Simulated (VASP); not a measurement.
Wanted: the native input for a VASP 6.6.1 run.

* Task: relaxation of cell and atoms
* Functional: LDA
* Potentials or basis: VASP PAW LDA potentials, release 64 (Ti_sv)
* Cutoff: 600 eV
* k mesh: 15 × 15 × 8
* Occupations: fermi-dirac, width 0.15 eV
* Spin: no spin polarisation
* Dipole correction: no
* Further INCAR settings: ALGO = Fast; EDIFF = 1e-07; IBRION = 2; EDIFFG = -0.001; NSW = 80; ISIF = 3

The structure of Ti lies in POSCAR:

```
Ti
1.0
    2.8657446774      0.0000000000      0.0000000000
   -1.4328723387      2.4818076914      0.0000000000
    0.0000000000      0.0000000000      4.5277280831
Ti
2
Direct
    0.3333333333      0.6666666667      0.2500000000
    0.6666666667      0.3333333333      0.7500000000
```

These files were run (other wordings do the same):

INCAR

```
PREC = Accurate
ENCUT = 600
EDIFF = 1E-7
ISMEAR = -1
SIGMA = 0.15
LREAL = F
LASPH = T
NELM = 60
ALGO = Fast
ISIF = 3
LWAVE = F
LCHARG = F
IBRION = 2
NSW = 80
EDIFFG = -0.001
```

KPOINTS

```
Automatic mesh
0
Gamma
  15 15 8
```

Potentials or basis: VASP PAW LDA potentials, release 64 (Ti_sv).

Command:

```bash
$ cat potpaw_LDA.64/Ti_sv/POTCAR > POTCAR
$ mpirun -np 1 vasp_std > vasp.out
```

It gave:

```json
{"Relaxed volume": "16.13 Å³/atom", "Relaxed cell": "a = 2.863 Å, b = 2.863 Å, c = 4.545 Å, α = 90.00°, β = 90.00°, γ = 120.00°", "Space group after relaxing (to 0.1 Å)": "P6_3/mmc (No. 194)", "Energy gained by relaxing": "0.1 meV/atom", "Ionic steps": "76", "Pressure after relaxing": "0.0 GPa", "Band gap on the k mesh": "zero (bands 12 and 13 overlap by 1.04 eV)"}
```

Run time: 53 min on 1 thread of Intel(R) Xeon(R) Platinum 8175M CPU @ 2.50GHz (Skylake/Cascade Lake), with other jobs on the host, peak memory 0.24 GiB.
